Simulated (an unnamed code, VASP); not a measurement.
**One calculation of Ge8MoW3, two programs**

```xyz
12
Lattice="4.7271 0.0000 0.0000 0.0000 4.7271 0.0000 0.0000 0.0000 8.2860" Properties=species:S:1:pos:R:3 pbc="T T T"
Ge    0.0000    2.3635    2.7986
Ge    0.0000    0.0000    6.9372
Ge    2.3635    2.3635    6.9335
Ge    2.3635    0.0000    2.7986
Ge    0.0000    2.3635    5.4874
Ge    0.0000    0.0000    1.3488
Ge    2.3635    2.3635    1.3525
Ge    2.3635    0.0000    5.4874
Mo    2.3635    2.3635    4.1430
W     0.0000    2.3635    0.0000
W     0.0000    0.0000    4.1430
W     2.3635    0.0000    0.0000
```

Alike in both runs: functional PBE; k mesh 4 × 4 × 2; occupations gaussian, width 0.1 eV; no spin polarisation.

The unnamed code relaxed the structure, and its values are those at the end. VASP's run is a single point on that final structure, the one shown.

```csv
,VASP,unnamed code
version,VASP 6.6.1,unnamed code
potentials or method,"VASP PAW PBE potentials, release 64 (Ge_d, Mo_sv, W_sv)","scalar-relativistic, plane waves, PAW"
plane-wave cutoff (eV),520,420
valence electrons in the cell,168,168
```

|  | VASP | unnamed code | unnamed code less VASP |
| --- | --- | --- | --- |
| gap on the k mesh at the Fermi level (eV) | none | none | - |
| pressure (GPa) | 0.1 | -0.2 | -0.24 |

A gap of «none» marks a metal or a gap that the smearing closes.

The k mesh is coarse, so the values compare programs but aren't converged. Neither program's run includes spin-orbit coupling.

Cost of the runs:

|  | unnamed code | VASP |
| --- | --- | --- |
| wall time | 157 s | not given |
| run on | 1 thread | 1 core |
| processor | Intel Xeon at 2.5 GHz (Skylake/Cascade Lake) | Intel Xeon Platinum 8259CL (Skylake/Cascade Lake) |
| launch command | `dft run input.yaml --threads 1 --pin off --max-ram 2560MiB --backend cpu --events-out ev --progress --plain --runs-dir out` | `mpirun -np 1 vasp_std > vasp.out` |

Each time is that of a single run on a shared host, so it is rough. The unnamed code's time covers its whole relaxation, of 5 steps. The unnamed code was a development build. These times show the scale of the cost.
